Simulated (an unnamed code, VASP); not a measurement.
## TiAl3: VASP beside the unnamed code

```xyz
4
Lattice="-1.8395 1.8395 4.4746 1.8395 -1.8395 4.4746 1.8395 1.8395 -4.4746" Properties=species:S:1:pos:R:3 pbc="T T T"
Ti    0.0000    0.0000    0.0000
Al    0.0000    0.0000    4.4746
Al    0.0000    1.8395    2.2373
Al    1.8395    0.0000    2.2373
```

Alike in both runs: task single point; functional LDA; k mesh 16 × 16 × 16; occupations gaussian, width 0.15 eV; no spin polarisation.

|  | VASP | unnamed code |
| --- | --- | --- |
| version | VASP 6.6.1 | unnamed code |
| potentials or method | VASP PAW LDA potentials, release 64 (Ti_sv, Al) | scalar-relativistic, plane waves, PAW |
| plane-wave cutoff (eV) | 520 | 520 |
| valence electrons in the cell | 21 | 21 |

The unnamed code gave:

```
gap on the k mesh at the Fermi level (eV)                     : none
pressure (GPa)                                                : 1.0
traceless stress, the component that is largest in VASP (GPa) : -11.17
```

Task: Which values does VASP return?

Result: gap on the k mesh at the Fermi level (eV): none; pressure (GPa): 1.2; traceless stress, the component that is largest in VASP (GPa): -11.20.

The unnamed code warns that its potentials were made for another functional, while VASP's fit it. LDA's correlation is that of Perdew and Zunger in VASP and of Perdew and Wang (1992) in the unnamed code. A gap of «none» marks a metal or a gap that the smearing closes.

Time and hardware:

|  | VASP | unnamed code |
| --- | --- | --- |
| wall time | not given | 26 s |
| run on | 1 core | 2 threads |
| processor | Intel Xeon Platinum 8488C (Sapphire Rapids) | Arm Neoverse N1 |
| launch command | `mpirun -np 1 vasp_std > vasp.out` | `dft run input.yaml --threads 2 --pin off --max-ram 4096MiB --backend cpu --events-out ev --progress --plain --runs-dir out` |

Each time is that of a single run on a host shared with other jobs, which can slow it. A run may also have computed things that aren't shown. The unnamed code was a development build.
